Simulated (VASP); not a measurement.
# AcAs (F-43m) in VASP: further runs

AcAs is run at these levels: PBEsol; tasks: single point.

Everything below comes from runs of VASP 6.6.1. Logs are shortened: lines on timing, memory, paths and dates and some standing lists are left out, and cuts for length are marked.

### Step 1. The cell of the first run

Symmetry: F-43m, No. 216, cubic system. The conventional cell has a = 6.967 Å, b = 6.967 Å, c = 6.967 Å, α = 90.00°, β = 90.00°, γ = 90.00°. Within 4.0 Å of Ac (site symmetry -43m) lie 4 As at 3.02 Å. As (site symmetry -43m) has 4 Ac at 3.02 Å within 4.0 Å.

### Step 2. Single point, PBEsol (42.28 Å³/atom)

File INCAR:

```
PREC = Accurate
ENCUT = 500
EDIFF = 1E-6
ISMEAR = 0
SIGMA = 0.05
LREAL = False
LASPH = True
NELM = 200
ALGO = Normal
ISIF = 2
LWAVE = False
LCHARG = True
GGA = PS
LELF = True
LVHAR = True
NBANDS = 15
GGA_COMPAT = False
LMAXMIX = 6
```

File KPOINTS:

```
regular mesh
0
Gamma
  4 4 4
```

File POSCAR:

```
AcAs
1.0
    0.0000000000      3.4836282456      3.4836282456
    3.4836282456      0.0000000000      3.4836282456
    3.4836282456      3.4836282456      0.0000000000
Ac As
1 1
Direct
    0.0000000000      0.0000000000      0.0000000000
    0.2500000000      0.2500000000      0.2500000000
```

Potentials or basis: VASP PAW PBE potentials, release 64 (Ac, As).

Command:

```
$ cat potpaw_PBE.64/Ac/POTCAR potpaw_PBE.64/As/POTCAR > POTCAR
$ mpirun -np 1 vasp_std > vasp.out
```

OUTCAR:

```text
PREC = Accurate
   ENCUT = 500
   EDIFF = 1E-6
   ISMEAR = 0
   LREAL = False
   LASPH = True
   NELM = 200
   ISIF = 2
   GGA = PS

 ion  position               nearest neighbor table
   1  0.000  0.000  0.000-   2 3.02   2 3.02   2 3.02   2 3.02
   2  0.250  0.250  0.250-   1 3.02   1 3.02   1 3.02   1 3.02

  LATTYP: Found a face centered cubic cell.
 ALAT       =     6.9672564912

  Lattice vectors:

 A1 = (   0.0000000000,   3.4836282456,   3.4836282456)
 A2 = (   3.4836282456,   0.0000000000,   3.4836282456)
 A3 = (   3.4836282456,   3.4836282456,   0.0000000000)

Analysis of symmetry for initial positions (statically):
=====================================================================
 Subroutine PRICEL returns:
 Original cell was already a primitive cell.

 Routine SETGRP: Setting up the symmetry group for a
 face centered cubic supercell.

 Subroutine GETGRP returns: Found 24 space group operations
 (whereof 24 operations were pure point group operations)
 out of a pool of 48 trial point group operations.

The static configuration has the point symmetry T_d .

Analysis of symmetry for dynamics (positions and initial velocities):
=====================================================================
 Subroutine PRICEL returns:
 Original cell was already a primitive cell.

 Routine SETGRP: Setting up the symmetry group for a
 face centered cubic supercell.

 Subroutine GETGRP returns: Found 24 space group operations
 (whereof 24 operations were pure point group operations)
 out of a pool of 48 trial point group operations.

The dynamic configuration has the point symmetry T_d .

 Subroutine INISYM returns: Found 24 space group operations
 (whereof 24 operations are pure point group operations),
 and found     1 'primitive' translations

----------------------------------------------------------------------------------------

                                     Primitive cell

  volume of cell :      84.5523

  direct lattice vectors                    reciprocal lattice vectors
     0.000000000  3.483628246  3.483628246    -0.143528518  0.143528518  0.143528518
     3.483628246  0.000000000  3.483628246     0.143528518 -0.143528518  0.143528518
     3.483628246  3.483628246  0.000000000     0.143528518  0.143528518 -0.143528518

  length of vectors
     4.926594311  4.926594311  4.926594311     0.248598686  0.248598686  0.248598686

  position of ions in fractional coordinates (direct lattice)
     0.000000000  0.000000000  0.000000000
     0.250000000  0.250000000  0.250000000

  ion indices of the primitive-cell ions
   primitive index   ion index
                 1           1
                 2           2

----------------------------------------------------------------------------------------

 KPOINTS: regular mesh

Automatic generation of k-mesh.
 Grid dimensions read from file:
 generate k-points for:    4    4    4

 Generating k-lattice:

  Cartesian coordinates                     Fractional coordinates (reciprocal lattice)
    -0.035882130  0.035882130  0.035882130     0.250000000  0.000000000  0.000000000
     0.035882130 -0.035882130  0.035882130     0.000000000  0.250000000  0.000000000
     0.035882130  0.035882130 -0.035882130     0.000000000  0.000000000  0.250000000

  Length of vectors
     0.062149671  0.062149671  0.062149671

  Shift w.r.t. Gamma in fractional coordinates (k-lattice)
     0.000000000  0.000000000  0.000000000

 Subroutine IBZKPT returns following result:
 ===========================================

 Found      8 irreducible k-points:

 Following reciprocal coordinates:
            Coordinates               Weight
  0.000000  0.000000  0.000000      1.000000
  0.250000  0.000000  0.000000      8.000000
  0.500000  0.000000  0.000000      4.000000
  0.250000  0.250000  0.000000      6.000000
  0.500000  0.250000  0.000000     24.000000
 -0.250000  0.250000  0.000000     12.000000
  0.500000  0.500000  0.000000      3.000000
 -0.250000  0.500000  0.250000      6.000000
   k-points           NKPTS =      8   k-points in BZ     NKDIM =      8   number of bands    NBANDS=     15
   number of dos      NEDOS =    301   number of ions     NIONS =      2
   total plane-waves  NPLWV =  46656
   dimension x,y,z NGX =    36 NGY =   36 NGZ =   36
   dimension x,y,z NGXF=    72 NGYF=   72 NGZF=   72
   ions per type =               1   1
   NGX,Y,Z   is equivalent  to a cutoff of  12.15, 12.15, 12.15 a.u.
   NGXF,Y,Z  is equivalent  to a cutoff of  24.30, 24.30, 24.30 a.u.
 SYSTEM =  unknown system
   PREC   = accura    normal or accurate (medium, high low for compatibility)
   ISTART =      0    job   : 0-new  1-cont  2-samecut
   ICHARG =      2    charge: 1-file 2-atom 10-const
   ISPIN  =      1    spin polarized calculation?
   LNONCOLLINEAR =      F non collinear calculations
   LSORBIT =      F    spin-orbit coupling
   LASPH  =      T    aspherical Exc in radial PAW
   ENCUT  =  500.0 eV  36.75 Ry    6.06 a.u.   8.98  8.98  8.98*2*pi/ulx,y,z
   NELM   =    200;   NELMIN=  2; NELMDL= -5     # of ELM steps
   EDIFF  = 0.1E-05   stopping-criterion for ELM
   LREAL  =      F    real-space projection
   EDIFFG = 0.1E-04   stopping-criterion for IOM
   NSW    =      0    number of steps for IOM
   IBRION =     -1    ionic relax: 0-MD 1-quasi-New 2-CG
   NFREE  =      0    steps in history (QN), initial steepest desc. (CG)
   ISIF   =      2    stress and relaxation
   ISYM   =      2    0-nonsym 1-usesym 2-fastsym
   POTIM  = 0.5000    time-step for ionic-motion
   TEBEG  =    0.0;   TEEND  =   0.0 temperature during run
   PSTRESS=    0.0 pullay stress
   NELECT =      16.0000    total number of electrons
   NUPDOWN=      -1.0000    fix difference up-down
   EMIN   =  10.00;   EMAX   =-10.00  energy-range for DOS
[... 5 lines left out ...]
     AMIX     =   0.40;   BMIX     =  1.00
     AMIX_MAG =   1.60;   BMIX_MAG =  1.00
  volume/ion in A,a.u.               =      42.28       285.29
  Fermi-wavevector in a.u.,A,eV,Ry     =   0.939881  1.776118 12.019073  0.883377
  Thomas-Fermi vector in A             =   2.067238
   LORBIT       =      0    0 simple, 1 ext, 2 COOP (PROOUT), +10 PAW based schemes
   GGA     = PS    functional components
   LHFCALC =     F    Hartree Fock is set to
   AEXX    =    0.0000 exact exchange contribution
   IVDW    =     0    specifies the selected vdW correction
   LEPSILON=     F    determine dielectric tensor
   LRPA    =     F    only Hartree local field effects (RPA)
 non-spin polarized calculation
 Gauss-broadening in eV      SIGMA  =   0.05
  energy-cutoff  :      500.00
  volume of cell :       84.55
 maximum number of plane-waves:      2180
   NGX = 17   NGY = 17   NGZ = 17

 number of electron      15.9999999 magnetization

 Free energy of the ion-electron system (eV)
  ---------------------------------------------------
  ext. energy  EPLUGINS =         0.00000000
  ---------------------------------------------------
  free energy    TOTEN  =       -11.46751993 eV

  energy without entropy =      -11.46751993  energy(sigma->0) =      -11.46751993

 E-fermi :   2.9501     XC(G=0):  -8.3192

 val. band max:        2.6932109347   @ k =  -0.2500   0.5000   0.2500
 cond. band min:       3.6934831400   @ k =   0.0000   0.0000   0.0000
 fundamental gap:      1.0002722053
 Fermi energy:         2.9501486451

 k-point     1 :       0.0000    0.0000    0.0000
  band No.  band energies     occupation
      1     -31.8932      2.00000
      2     -11.5992      2.00000
      3     -11.5992      2.00000
      4     -11.5992      2.00000
      5      -6.5212      2.00000
      6       1.4633      2.00000
      7       1.4633      2.00000
      8       1.4633      2.00000
      9       3.6935      0.00000
     10       5.8780      0.00000
     11       5.8780      0.00000
     12       7.3881      0.00000
     13       7.3881      0.00000
     14       7.3881      0.00000
     15       8.9808      0.00000

 k-point     2 :       0.2500    0.0000    0.0000
  band No.  band energies     occupation
      1     -31.8897      2.00000
      2     -11.8011      2.00000
      3     -11.6203      2.00000
      4     -11.6203      2.00000
      5      -6.1726      2.00000
      6       1.1042      2.00000
      7       1.6778      2.00000
      8       1.6778      2.00000
      9       5.1135      0.00000
     10       5.5835      0.00000
     11       5.5835      0.00000
     12       7.1796      0.00000
     13       8.2146      0.00000
     14       8.2146      0.00000
     15       8.3376      0.00000

 k-point     3 :       0.5000    0.0000    0.0000
  band No.  band energies     occupation
      1     -31.8863      2.00000
      2     -11.9815      2.00000
      3     -11.6411      2.00000
      4     -11.6411      2.00000
      5      -5.8686      2.00000
      6       1.3386      2.00000
      7       1.8507      2.00000
      8       1.8507      2.00000
      9       5.5589      0.00000
     10       5.9573      0.00000
     11       6.1924      0.00000
     12       6.1924      0.00000
     13       7.1151      0.00000
     14       7.1151      0.00000
     15       8.5490      0.00000
[... 55 lines left out ...]
 k-point     7 :       0.5000    0.5000    0.0000
  band No.  band energies     occupation
      1     -31.8841      2.00000
      2     -12.0077      2.00000
      3     -11.7025      2.00000
      4     -11.7025      2.00000
      5      -5.6321      2.00000
      6       0.5474      2.00000
      7       2.6815      2.00000
      8       2.6815      2.00000
      9       4.1308      0.00000
     10       5.6454      0.00000
     11       7.0217      0.00000
     12       7.0217      0.00000
     13       7.2119      0.00000
     14       7.8489      0.00000
     15       8.4370      0.00000

 k-point     8 :      -0.2500    0.5000    0.2500
  band No.  band energies     occupation
      1     -31.8841      2.00000
      2     -11.9631      2.00000
      3     -11.7525      2.00000
      4     -11.7044      2.00000
      5      -5.6178      2.00000
      6       1.3148      2.00000
      7       1.5664      2.00000
      8       2.6932      2.00000
      9       4.0577      0.00000
     10       5.5915      0.00000
     11       6.7396      0.00000
     12       6.9703      0.00000
     13       8.3197      0.00000
     14       8.4078      0.00000
     15       8.6089      0.00000

------------------------ aborting loop because EDIFF is reached ----------------------------------------

  FORCE on cell =-STRESS in cart. coord.  units (eV):
  Direction    XX          YY          ZZ          XY          YZ          ZX
  --------------------------------------------------------------------------------------
  -------------------------------------------------------------------------------------
  Total       -0.0520513     -0.0520513     -0.0520513     -0.0000000      0.0000000     -0.0000000
  in kB       -0.9863172     -0.9863172     -0.9863172     -0.0000000      0.0000000     -0.0000000
  external PRESSURE =      -0.9863172 kB  Pullay stress =       0.0000000 kB

 VOLUME and BASIS-vectors are now :
 -----------------------------------------------------------------------------
  energy-cutoff  :      500.00
  volume of cell :       84.55
      direct lattice vectors                 reciprocal lattice vectors
     0.000000000  3.483628246  3.483628246    -0.143528518  0.143528518  0.143528518
     3.483628246  0.000000000  3.483628246     0.143528518 -0.143528518  0.143528518
     3.483628246  3.483628246  0.000000000     0.143528518  0.143528518 -0.143528518

 POSITION                                       TOTAL-FORCE (eV/Angst)
 -----------------------------------------------------------------------------------
      0.00000      0.00000      0.00000        -0.000000     -0.000000     -0.000000
      1.74181      1.74181      1.74181         0.000000      0.000000      0.000000
 -----------------------------------------------------------------------------------
    total drift:                               -0.000000     -0.000000     -0.000000

  FREE ENERGIE OF THE ION-ELECTRON SYSTEM (eV)
  ---------------------------------------------------
  free  energy   TOTEN  =       -11.4675199297 eV

  energy  without entropy=      -11.4675199297  energy(sigma->0) =      -11.46751993
```

Wall time 8.2 s (1 thread of Intel Xeon 6975P-C (Granite Rapids), shared host); peak memory 0.21 GiB.

Results:

```
Free energy            : -11.4675 eV
Pressure               : -0.1 GPa
Band gap on the k mesh : 1.00 eV (least direct gap 1.36 eV)
```

Caveat: the PAW data sets were made with another functional, which shifts forces and pressure a little; spin-orbit coupling is left out, which moves the levels of the heavy elements. A k mesh can miss the band edges.

### Step 3. Single point, PBEsol (44.50 Å³/atom)

This run uses another cell than the first one, of 44.50 Å³/atom.

INCAR is that of step 2.

KPOINTS is that of step 2.

File POSCAR:

```
AcAs
1.0
    0.0000000000      3.5437026072      3.5437026072
    3.5437026072      0.0000000000      3.5437026072
    3.5437026072      3.5437026072      0.0000000000
Ac As
1 1
Direct
    0.0000000000      0.0000000000      0.0000000000
    0.2500000000      0.2500000000      0.2500000000
```

Potentials or basis: VASP PAW PBE potentials, release 64 (Ac, As).

Command:

```
$ cat potpaw_PBE.64/Ac/POTCAR potpaw_PBE.64/As/POTCAR > POTCAR
$ mpirun -np 1 vasp_std > vasp.out
```

Run time: 11 s. Hardware: 1 thread of Intel Xeon 6975P-C (Granite Rapids), shared host; peak memory 0.24 GiB.

The run converged. Its results:

| Property | Result |
| --- | --- |
| Free energy | -11.4377 eV |
| Pressure | -2.0 GPa |
| Band gap on the k mesh | 0.98 eV (least direct gap 1.40 eV) |

Levels at points of the mesh, in eV from the valence-band top:
| k point | band 5 | band 6 | band 7 | band 8 | band 9 | band 10 | band 11 | band 12 |
| --- | --- | --- | --- | --- | --- | --- | --- | --- |
| (0.00, 0.00, 0.00) | -9.08 | -1.11 | -1.11 | -1.11 | 0.98 | 3.14 | 3.14 | 4.65 |
| (0.50, 0.00, 0.00) | -8.52 | -1.32 | -0.76 | -0.76 | 2.84 | 3.22 | 3.44 | 3.44 |
| (0.50, 0.50, 0.00) | -8.32 | -2.00 | -0.02 | -0.02 | 1.46 | 2.88 | 4.23 | 4.23 |

Caveat: the PAW data sets were made with another functional, which shifts forces and pressure a little; spin-orbit coupling is left out, which moves the levels of the heavy elements. A k mesh can miss the band edges.

(Continued in part 2 of 2.)
